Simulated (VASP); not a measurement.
# Si3N4 in VASP: further runs, part 2 of 2

VASP 6.6.1. The steps go on from the part before.

## Step 4: Single point, PBE

The input, INCAR:

```
PREC     = Accurate       # precision mode
ENCUT    = 600            # plane-wave cutoff, eV
EDIFF    = 1E-6           # SCF threshold, eV
ISMEAR   = -1             # smearing method
SIGMA    = 0.05           # smearing width, eV
LREAL    = F              # projectors in reciprocal space
LASPH    = T              # aspherical terms in the spheres
NELM     = 120            # most SCF steps
ALGO     = Normal         # electronic algorithm
ISIF     = 2              # what is computed and relaxed
LWAVE    = F              # write WAVECAR
LCHARG   = F              # write CHGCAR
GGA      = PE             # functional
NBANDS   = 25             # bands
GGA_COMPAT= F
```

The input, KPOINTS:

```
Automatic mesh
0
Gamma
  2 2 2
```

The input, POSCAR:

```
Si3N4
1.0
    4.1307800000      0.0000000000      0.0000000000
    0.0000000000      4.1307800000      0.0000000000
    0.0000000000      0.0000000000      4.1307800000
Si N
3 4
Direct
    0.0000000000      0.0000000000      0.5000000000
    0.5000000000      0.0000000000      0.0000000000
    0.0000000000      0.5000000000      0.0000000000
    0.2395200000      0.2395200000      0.7604800000
    0.7604800000      0.7604800000      0.7604800000
    0.2395200000      0.7604800000      0.2395200000
    0.7604800000      0.2395200000      0.2395200000
```

Potentials or basis: VASP PAW PBE potentials, release 64 (Si, N).

The run is started by

```bash
$ cat potpaw_PBE.64/Si/POTCAR potpaw_PBE.64/N/POTCAR > POTCAR
$ mpirun -np 1 vasp_std > vasp.out
```

OUTCAR:

```text
PREC = Accurate
   ENCUT = 600
   EDIFF = 1E-6
   ISMEAR = -1
   LREAL = F
   LASPH = T
   NELM = 120
   ISIF = 2
   GGA = PE

 ion  position               nearest neighbor table
   1  0.000  0.000  0.500-   4 1.77   5 1.77   6 1.77   7 1.77   2 2.92   3 2.92   2 2.92   3 2.92
                             3 2.92   3 2.92   2 2.92   2 2.92
   2  0.500  0.000  0.000-   4 1.77   5 1.77   6 1.77   7 1.77   1 2.92   3 2.92   1 2.92   3 2.92
                             1 2.92   3 2.92   1 2.92   3 2.92
   3  0.000  0.500  0.000-   4 1.77   5 1.77   6 1.77   7 1.77   1 2.92   2 2.92   1 2.92   1 2.92
[... 303 lines left out ...]
  Total       -0.2770360     -0.2770360     -0.2770360     -0.0000000      0.0000000      0.0000000
  in kB       -6.2972459     -6.2972459     -6.2972459     -0.0000000      0.0000000      0.0000000
  external PRESSURE =      -6.2972459 kB  Pullay stress =       0.0000000 kB

 VOLUME and BASIS-vectors are now :
 -----------------------------------------------------------------------------
  energy-cutoff  :      600.00
  volume of cell :       70.48
      direct lattice vectors                 reciprocal lattice vectors
     4.130780000  0.000000000  0.000000000     0.242085030  0.000000000  0.000000000
     0.000000000  4.130780000  0.000000000     0.000000000  0.242085030  0.000000000
     0.000000000  0.000000000  4.130780000     0.000000000  0.000000000  0.242085030

 POSITION                                       TOTAL-FORCE (eV/Angst)
 -----------------------------------------------------------------------------------
      0.00000      0.00000      2.06539        -0.000000      0.000000     -0.000000
      2.06539      0.00000      0.00000        -0.000000      0.000000      0.000000
      0.00000      2.06539      0.00000         0.000000      0.000000      0.000000
      0.98940      0.98940      3.14138        -0.073403     -0.073403      0.073403
      3.14138      3.14138      3.14138         0.073403      0.073403      0.073403
      0.98940      3.14138      0.98940        -0.073403      0.073403     -0.073403
      3.14138      0.98940      0.98940         0.073403     -0.073403     -0.073403
 -----------------------------------------------------------------------------------
    total drift:                                0.000000      0.000000      0.000000

  FREE ENERGIE OF THE ION-ELECTRON SYSTEM (eV)
  ---------------------------------------------------
  free  energy   TOTEN  =       -55.4504809588 eV

  energy  without entropy=      -55.4504809587  energy(sigma->0) =      -55.45048096
```

OSZICAR:

```text
N       E                     dE             d eps       ncg     rms          rms(c)
DAV:   1     0.126074775042E+03    0.12607E+03   -0.16755E+04   200   0.132E+03
DAV:   2    -0.543551469970E+02   -0.18043E+03   -0.17070E+03   262   0.274E+02
DAV:   3    -0.631721990756E+02   -0.88171E+01   -0.87691E+01   263   0.597E+01
DAV:   4    -0.632575312268E+02   -0.85332E-01   -0.85266E-01   248   0.655E+00
DAV:   5    -0.632588817209E+02   -0.13505E-02   -0.13496E-02   263   0.774E-01    0.198E+01
DAV:   6    -0.554719083936E+02    0.77870E+01   -0.23581E+01   254   0.282E+01    0.893E+00
DAV:   7    -0.554765110307E+02   -0.46026E-02   -0.16969E+00   231   0.798E+00    0.424E+00
DAV:   8    -0.554503833951E+02    0.26128E-01   -0.75826E-02   255   0.197E+00    0.133E+00
DAV:   9    -0.554499925025E+02    0.39089E-03   -0.14893E-02   247   0.848E-01    0.248E-01
DAV:  10    -0.554503919678E+02   -0.39947E-03   -0.19013E-03   272   0.249E-01    0.115E-01
DAV:  11    -0.554504881973E+02   -0.96230E-04   -0.51391E-04   246   0.151E-01    0.323E-02
DAV:  12    -0.554504800110E+02    0.81863E-05   -0.27865E-05   256   0.381E-02    0.136E-02
DAV:  13    -0.554504810819E+02   -0.10709E-05   -0.10115E-05   245   0.185E-02    0.503E-03
DAV:  14    -0.554504809588E+02    0.12313E-06   -0.81377E-07   149   0.578E-03
   1 F= -.55450481E+02 E0= -.55450481E+02  d E =-.108209E-09
```

stdout:

```text
POSCAR found type information on POSCAR SiN
 POSCAR found :  2 types and       7 ions
 scaLAPACK will be used
 LDA part: xc-table for (Slater+PW92), standard interpolation
 POSCAR, INCAR and KPOINTS ok, starting setup
 FFT: planning ... GRIDC
 FFT: planning ... GRID_SOFT
 FFT: planning ... GRID
 WAVECAR not read
 entering main loop
```

It took 24 s on 1 thread of Intel Xeon 8259CL, shared host; peak memory 0.19 GiB.

Results:

```
Free energy            : -55.4505 eV
Pressure               : -0.6 GPa
Largest force          : 0.127 eV/Å
Band gap on the k mesh : 2.71 eV, indirect (least direct gap 2.91 eV)
```

Forces on the atoms (eV/Å):
```
Si   0.000  0.000  0.000
Si   0.000  0.000  0.000
Si   0.000  0.000  0.000
N   -0.073 -0.073  0.073
N    0.073  0.073  0.073
N   -0.073  0.073 -0.073
N    0.073 -0.073 -0.073
```

Caveat: the k points lie up to 0.76 Å⁻¹ apart. A k mesh can miss the band edges.

## Step 5: Single point, PBE

The input, INCAR:

```
SYSTEM = Si3N4
PREC = Accurate
ENCUT = 520
EDIFF = 1E-6
ISMEAR = -1
SIGMA = 0.03
LREAL = .FALSE.
LASPH = .TRUE.
NELM = 100
ALGO = Normal
ISIF = 2
LWAVE = .FALSE.
LCHARG = .FALSE.
GGA = PE
NBANDS = 25
```

The input, KPOINTS:

```
regular mesh
0
G
  4 4 4
  0 0 0
```

POSCAR is that of step 4.

The run is started by

```bash
$ cat potpaw_PBE.64/Si/POTCAR potpaw_PBE.64/N/POTCAR > POTCAR
$ mpirun -np 1 vasp_std > vasp.out
```

Run time: 34 s. Hardware: 1 thread of AMD EPYC 7R43 (Zen 3), shared host; peak memory 0.13 GiB.

It converged, with:

- Free energy: -55.5514 eV
- Pressure: -0.2 GPa
- Largest force: 0.017 eV/Å
- Band gap on the k mesh: 2.72 eV, indirect (least direct gap 2.92 eV)

Forces in eV/Å, atoms in the order of the input:
```
Si   0.000  0.000  0.000
Si   0.000  0.000  0.000
Si   0.000  0.000  0.000
N   -0.010 -0.010  0.010
N    0.010  0.010  0.010
N   -0.010  0.010 -0.010
N    0.010 -0.010 -0.010
```

Levels at points of the mesh, in eV from the valence-band top:
| k point | band 14 | band 15 | band 16 | band 17 | band 18 | band 19 |
| --- | --- | --- | --- | --- | --- | --- |
| (0.00, 0.00, 0.00) | -0.20 | -0.20 | -0.20 | 2.72 | 2.72 | 2.72 |
| (0.50, 0.00, 0.00) | -2.27 | -0.54 | -0.54 | 4.86 | 5.74 | 5.74 |
| (0.50, 0.50, 0.00) | -1.78 | -0.25 | -0.25 | 6.27 | 6.27 | 7.90 |
| (0.50, 0.50, 0.50) | 0.00 | 0.00 | 0.00 | 5.71 | 5.71 | 5.71 |

A k mesh can miss the band edges. A hybrid or GW would open this gap; PBE tends to underestimate it.

## Step 6: Single point, PBE

The input, INCAR:

```
PREC = Accurate
ENCUT = 520
EDIFF = 1E-6
ISMEAR = -1
SIGMA = 0.05
LREAL = False
LASPH = True
NELM = 100
ALGO = Normal
ISIF = 2
LWAVE = False
LCHARG = False
GGA = PE
NBANDS = 25
```

The input, KPOINTS:

```
regular mesh
0
Gamma
  4 4 4
```

POSCAR is that of step 5.

Potentials or basis: VASP PAW PBE potentials, release 64 (Si, N).

The run is started by

```bash
$ cat potpaw_PBE.64/Si/POTCAR potpaw_PBE.64/N/POTCAR > POTCAR
$ mpirun -np 1 vasp_std > vasp.out
```

OUTCAR:

```text
PREC = Accurate
   ENCUT = 520
   EDIFF = 1E-6
   ISMEAR = -1
   LREAL = False
   LASPH = True
   NELM = 100
   ISIF = 2
   GGA = PE

 ion  position               nearest neighbor table
   1  0.000  0.000  0.500-   4 1.77   5 1.77   6 1.77   7 1.77   2 2.92   3 2.92   2 2.92   3 2.92
                             3 2.92   3 2.92   2 2.92   2 2.92
   2  0.500  0.000  0.000-   4 1.77   5 1.77   6 1.77   7 1.77   1 2.92   3 2.92   1 2.92   3 2.92
                             1 2.92   3 2.92   1 2.92   3 2.92
   3  0.000  0.500  0.000-   4 1.77   5 1.77   6 1.77   7 1.77   1 2.92   2 2.92   1 2.92   1 2.92
                             2 2.92   1 2.92   2 2.92   2 2.92
   4  0.240  0.240  0.760-   1 1.77   2 1.77   3 1.77
   5  0.760  0.760  0.760-   1 1.77   2 1.77   3 1.77
   6  0.240  0.760  0.240-   1 1.77   2 1.77   3 1.77
   7  0.760  0.240  0.240-   1 1.77   2 1.77   3 1.77

  LATTYP: Found a simple cubic cell.
 ALAT       =     4.1307800000

  Lattice vectors:

 A1 = (   4.1307800000,   0.0000000000,   0.0000000000)
 A2 = (   0.0000000000,   4.1307800000,   0.0000000000)
 A3 = (   0.0000000000,   0.0000000000,   4.1307800000)

Analysis of symmetry for initial positions (statically):
=====================================================================
 Subroutine PRICEL returns:
 Original cell was already a primitive cell.

 Routine SETGRP: Setting up the symmetry group for a
 simple cubic supercell.

 Subroutine GETGRP returns: Found 24 space group operations
 (whereof 24 operations were pure point group operations)
 out of a pool of 48 trial point group operations.

The static configuration has the point symmetry T_d .

Analysis of symmetry for dynamics (positions and initial velocities):
=====================================================================
 Subroutine PRICEL returns:
 Original cell was already a primitive cell.

 Routine SETGRP: Setting up the symmetry group for a
 simple cubic supercell.

 Subroutine GETGRP returns: Found 24 space group operations
 (whereof 24 operations were pure point group operations)
 out of a pool of 48 trial point group operations.

The dynamic configuration has the point symmetry T_d .

 Subroutine INISYM returns: Found 24 space group operations
 (whereof 24 operations are pure point group operations),
 and found     1 'primitive' translations

----------------------------------------------------------------------------------------

                                     Primitive cell

  volume of cell :      70.4849

  direct lattice vectors                    reciprocal lattice vectors
     4.130780000  0.000000000  0.000000000     0.242085030  0.000000000  0.000000000
     0.000000000  4.130780000  0.000000000     0.000000000  0.242085030  0.000000000
     0.000000000  0.000000000  4.130780000     0.000000000  0.000000000  0.242085030

  length of vectors
     4.130780000  4.130780000  4.130780000     0.242085030  0.242085030  0.242085030

  position of ions in fractional coordinates (direct lattice)
     0.000000000  0.000000000  0.500000000
     0.500000000  0.000000000  0.000000000
     0.000000000  0.500000000  0.000000000
[... 44 lines left out ...]
  0.250000  0.000000  0.000000      6.000000
  0.500000  0.000000  0.000000      3.000000
  0.250000  0.250000  0.000000     12.000000
  0.500000  0.250000  0.000000     12.000000
  0.500000  0.500000  0.000000      3.000000
  0.250000  0.250000  0.250000      8.000000
  0.500000  0.250000  0.250000     12.000000
  0.500000  0.500000  0.250000      6.000000
  0.500000  0.500000  0.500000      1.000000
   k-points           NKPTS =     10   k-points in BZ     NKDIM =     10   number of bands    NBANDS=     25
   number of dos      NEDOS =    301   number of ions     NIONS =      7
   total plane-waves  NPLWV =  32768
   dimension x,y,z NGX =    32 NGY =   32 NGZ =   32
   dimension x,y,z NGXF=    64 NGYF=   64 NGZF=   64
   ions per type =               3   4
   NGX,Y,Z   is equivalent  to a cutoff of  12.88, 12.88, 12.88 a.u.
   NGXF,Y,Z  is equivalent  to a cutoff of  25.76, 25.76, 25.76 a.u.
 SYSTEM =  unknown system
   PREC   = accura    normal or accurate (medium, high low for compatibility)
   ISTART =      0    job   : 0-new  1-cont  2-samecut
   ICHARG =      2    charge: 1-file 2-atom 10-const
   ISPIN  =      1    spin polarized calculation?
   LNONCOLLINEAR =      F non collinear calculations
   LSORBIT =      F    spin-orbit coupling
   LASPH  =      T    aspherical Exc in radial PAW
   ENCUT  =  520.0 eV  38.22 Ry    6.18 a.u.   7.68  7.68  7.68*2*pi/ulx,y,z
   NELM   =    100;   NELMIN=  2; NELMDL= -5     # of ELM steps
   EDIFF  = 0.1E-05   stopping-criterion for ELM
   LREAL  =      F    real-space projection
   EDIFFG = 0.1E-04   stopping-criterion for IOM
   NSW    =      0    number of steps for IOM
   IBRION =     -1    ionic relax: 0-MD 1-quasi-New 2-CG
   NFREE  =      0    steps in history (QN), initial steepest desc. (CG)
   ISIF   =      2    stress and relaxation
   ISYM   =      2    0-nonsym 1-usesym 2-fastsym
   POTIM  = 0.5000    time-step for ionic-motion
   TEBEG  =    0.0;   TEEND  =   0.0 temperature during run
   PSTRESS=    0.0 pullay stress
   NELECT =      32.0000    total number of electrons
   NUPDOWN=      -1.0000    fix difference up-down
   EMIN   =  10.00;   EMAX   =-10.00  energy-range for DOS
   EFERMI =   0.00;   METHOD = LEGACY
   ISMEAR =    -1;   SIGMA  =   0.05  broadening in eV -4-tet -1-fermi 0-gaus
   EFERMI_NEDOS =   21; number of points for ismear=-14 and -15
   IALGO  =     38    algorithm
   IMIX   =      4    mixing-type and parameters
     AMIX     =   0.40;   BMIX     =  1.00
     AMIX_MAG =   1.60;   BMIX_MAG =  1.00
  volume/ion in A,a.u.               =      10.07        67.95
  Fermi-wavevector in a.u.,A,eV,Ry     =   1.258228  2.377707 21.539904  1.583138
  Thomas-Fermi vector in A             =   2.391848
   LORBIT       =      0    0 simple, 1 ext, 2 COOP (PROOUT), +10 PAW based schemes
   GGA     = PE    functional components
   LHFCALC =     F    Hartree Fock is set to
   AEXX    =    0.0000 exact exchange contribution
   IVDW    =     0    specifies the selected vdW correction
   LEPSILON=     F    determine dielectric tensor
   LRPA    =     F    only Hartree local field effects (RPA)
 non-spin polarized calculation
  energy-cutoff  :      520.00
  volume of cell :       70.48
 maximum number of plane-waves:      1924
 NGX is ok and might be reduce to    32
   NGX = 15   NGY = 15   NGZ = 15

 number of electron      32.0000000 magnetization

 Free energy of the ion-electron system (eV)
  ---------------------------------------------------
  ext. energy  EPLUGINS =         0.00000000
  ---------------------------------------------------
  free energy    TOTEN  =       -55.55143579 eV

  energy without entropy =      -55.55143579  energy(sigma->0) =      -55.55143579

 E-fermi :   7.9291     XC(G=0): -11.1441

 val. band max:        6.8281972815   @ k =   0.5000   0.5000   0.5000
 cond. band min:       9.5457385127   @ k =   0.0000   0.0000   0.0000
 fundamental gap:      2.7175412312
 Fermi energy:         7.9291260052

 k-point     1 :       0.0000    0.0000    0.0000
  band No.  band energies     occupation
      1     -11.1623      2.00000
      2      -7.2940      2.00000
      3      -7.2940      2.00000
      4      -7.2940      2.00000
      5      -1.7998      2.00000
      6      -1.7998      2.00000
[... 269 lines left out ...]
     24      16.9822      0.00000
     25      16.9822      0.00000

------------------------ aborting loop because EDIFF is reached ----------------------------------------

  FORCE on cell =-STRESS in cart. coord.  units (eV):
  Direction    XX          YY          ZZ          XY          YZ          ZX
  --------------------------------------------------------------------------------------
  -------------------------------------------------------------------------------------
  Total       -0.1006722     -0.1006722     -0.1006722      0.0000000     -0.0000000      0.0000000
  in kB       -2.2883579     -2.2883579     -2.2883579      0.0000000     -0.0000000      0.0000000
  external PRESSURE =      -2.2883579 kB  Pullay stress =       0.0000000 kB

 VOLUME and BASIS-vectors are now :
 -----------------------------------------------------------------------------
  energy-cutoff  :      520.00
  volume of cell :       70.48
      direct lattice vectors                 reciprocal lattice vectors
     4.130780000  0.000000000  0.000000000     0.242085030  0.000000000  0.000000000
     0.000000000  4.130780000  0.000000000     0.000000000  0.242085030  0.000000000
     0.000000000  0.000000000  4.130780000     0.000000000  0.000000000  0.242085030

 POSITION                                       TOTAL-FORCE (eV/Angst)
 -----------------------------------------------------------------------------------
      0.00000      0.00000      2.06539        -0.000000      0.000000      0.000000
      2.06539      0.00000      0.00000        -0.000000      0.000000      0.000000
      0.00000      2.06539      0.00000        -0.000000      0.000000      0.000000
      0.98940      0.98940      3.14138        -0.009675     -0.009675      0.009675
      3.14138      3.14138      3.14138         0.009675      0.009675      0.009675
      0.98940      3.14138      0.98940        -0.009675      0.009675     -0.009675
      3.14138      0.98940      0.98940         0.009675     -0.009675     -0.009675
 -----------------------------------------------------------------------------------
    total drift:                                0.000000      0.000000      0.000000

  FREE ENERGIE OF THE ION-ELECTRON SYSTEM (eV)
  ---------------------------------------------------
  free  energy   TOTEN  =       -55.5514357922 eV

  energy  without entropy=      -55.5514357922  energy(sigma->0) =      -55.55143579
```

It took 9.3 s on 1 thread of AMD EPYC 9R45 (Zen 5), shared host; peak memory 0.14 GiB.

What came out:

```yaml
Free_energy: -55.5514 eV
Pressure: -0.2 GPa
Largest_force: 0.017 eV/Å
Band_gap_on_the_k_mesh: 2.72 eV, indirect (least direct gap 2.92 eV)
```

Forces on the atoms (eV/Å):
```
Si   0.000  0.000  0.000
Si   0.000  0.000  0.000
Si   0.000  0.000  0.000
N   -0.010 -0.010  0.010
N    0.010  0.010  0.010
N   -0.010  0.010 -0.010
N    0.010 -0.010 -0.010
```

Levels at points of the mesh, in eV from the valence-band top:
| k point | band 13 | band 14 | band 15 | band 16 | band 17 | band 18 | band 19 | band 20 |
| --- | --- | --- | --- | --- | --- | --- | --- | --- |
| (0.00, 0.00, 0.00) | -3.35 | -0.20 | -0.20 | -0.20 | 2.72 | 2.72 | 2.72 | 4.19 |
| (0.50, 0.00, 0.00) | -3.18 | -2.27 | -0.54 | -0.54 | 4.86 | 5.74 | 5.74 | 5.77 |
| (0.50, 0.50, 0.00) | -2.49 | -1.78 | -0.25 | -0.25 | 6.27 | 6.27 | 7.90 | 7.90 |
| (0.50, 0.50, 0.50) | -2.75 | 0.00 | 0.00 | 0.00 | 5.71 | 5.71 | 5.71 | 8.40 |

A k mesh can miss the band edges. PBE gaps usually lie below the measured ones, often by a third to a half.

## Step 7: Summary

```tsv
k mesh	cutoff (eV)	smearing	gap on the mesh (eV)	pressure (GPa)	largest force (eV/Å)
7 × 7 × 7	520	fermi-dirac 0.05 eV	2.61	2.7	2.08
2 × 2 × 2	600	fermi-dirac 0.05 eV	2.71	-0.6	0.13
4 × 4 × 4	520	fermi-dirac 0.03 eV	2.72	-0.2	0.02
4 × 4 × 4	520	fermi-dirac 0.05 eV	2.72	-0.2	0.02
```

Alike in all rows: task single point; level PBE; potentials or basis VASP PAW PBE potentials, release 64 (Si, N); no spin polarisation; cell as given.

Caveats: some runs use coarse meshes; forces of over 1 eV/Å act on the atoms, so gaps and moduli don't describe the material at rest (some runs).

Absolute energies hang on the potentials; compare differences alone.
